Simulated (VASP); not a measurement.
A run of VASP 6.6.1 is set up as follows.

Contents of INCAR:

```
PREC = Accurate
ENCUT = 520
EDIFF = 1E-8
ISMEAR = -1
SIGMA = 0.03
LREAL = F
LASPH = T
NELM = 60
ALGO = Normal
ISIF = 2
LWAVE = F
LCHARG = F
GGA = PE
LEFG = T
NBANDS = 10
```

Contents of KPOINTS:

```
regular mesh
0
Gamma
  16 16 16
```

Contents of POSCAR:

```
Br
1.0
    0.0000000000      2.4003834514      2.4003834514
    2.4003834514      0.0000000000      2.4003834514
    2.4003834514      2.4003834514      0.0000000000
Br
1
Direct
    0.0000000000      0.0000000000      0.0000000000
```

Potentials or basis: VASP PAW PBE potentials, release 64 (Br).

Command:

```console
$ cat potpaw_PBE.64/Br/POTCAR > POTCAR
$ mpirun -np 1 vasp_std > vasp.out
```

(1) Predict the pressure.

(2) What does it give for the band gap on the k mesh?

Results:

(1) -1.2 GPa.

(2) zero (an odd number of electrons rules out a gap without spin polarisation).

Caveat: an odd number of electrons without spin polarisation forces a metal; a magnetic or distorted state may lie lower.

Run time: the VASP run behind this took 46 s (wall time) on one MPI rank of Intel Xeon Platinum 8375C (Ice Lake). The host was shared, so the time is rough.
